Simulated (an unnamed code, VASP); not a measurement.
**Na in VASP and in the unnamed code**

The input INCAR:

```
PREC = Accurate
ENCUT = 520
EDIFF = 1E-7
ISMEAR = -1
SIGMA = 0.1
LREAL = False
LASPH = True
NELM = 100
ALGO = Normal
ISIF = 2
LWAVE = False
LCHARG = False
GGA = RE
NBANDS = 14
```

The input KPOINTS:

```
regular mesh
0
Gamma
  11 11 11
```

File POSCAR:

```
Na
1.0
   -4.3093362608      4.3175670982      1.7772354752
    4.3175670982     -4.3093362608      1.7772354752
    2.2642650781      2.2642650781     -1.7621606814
Na
2
Direct
    0.0001156605      0.9998843395      1.0000000000
    0.7498843395      0.2501156605      0.5000000000
```

Input for the unnamed code:

```yaml
crystal:
  lattice:
    - [-4.3093362608, 4.3175670982, 1.7772354752]
    - [4.3175670982, -4.3093362608, 1.7772354752]
    - [2.2642650781, 2.2642650781, -1.7621606814]
  atoms:
    - { symbol: Na, position: [0.0001156605, 0.9998843395, 1.0] }
    - { symbol: Na, position: [0.7498843395, 0.2501156605, 0.5] }
hamiltonian:
  xc: revpbe
  pseudopotentials:
    kind: paw
    paw:
      Na: "pseudopotentials/Na.paw"
basis:
  ecutwfc: 420
  fft_grid_basis: typed
kpoints:
  mp_grid: { grid: [11, 11, 11], shift: [0, 0, 0] }
magnetization:
  spin_polarized: false
scf:
  occupations: { method: fermi_dirac, width: 0.1 }
  lower_state_search: "off"
output:
  stress: true
  write_density: true
  write_potential: true
  elf: true
  volumetric_format: npy
```

Alike in both runs: task single point; functional revPBE; k mesh 11 × 11 × 11; occupations fermi-dirac, width 0.1 eV; no spin polarisation.

|  | VASP | unnamed code |
| --- | --- | --- |
| version | VASP 6.6.1 | unnamed code |
| potentials or method | VASP PAW PBE potentials, release 64 (Na_pv) | plane waves (420 eV) with PAW, scalar-relativistic |
| plane-wave cutoff (eV) | 520 | 420 |
| valence electrons in the cell | 14 | 18 |

```tsv
	VASP	unnamed code	unnamed code less VASP
pressure (GPa)	1.1	1.1	0.00
traceless stress, the component that is largest in VASP (GPa)	-0.11	-0.11	+0.002
```

VASP's potentials were made for PBE, not for revPBE. VASP's potentials hold 14 valence electrons a cell and the unnamed code's 18, so a difference there can come from the potentials and not from the codes.

Cost of the runs:

|  | VASP | unnamed code |
| --- | --- | --- |
| wall time | not given | 5.4 s |
| run on | 1 core | 2 threads |
| processor | Intel Xeon Platinum 8259CL (Skylake/Cascade Lake) | Intel Xeon 6975P-C (Granite Rapids) |
| launch command | `mpirun -np 1 vasp_std > vasp.out` | not recorded |

Each time is that of a single run on a host shared with other jobs, which can slow it. A time includes anything else that the run computed. The unnamed code was a development build. These times show the scale of the cost.
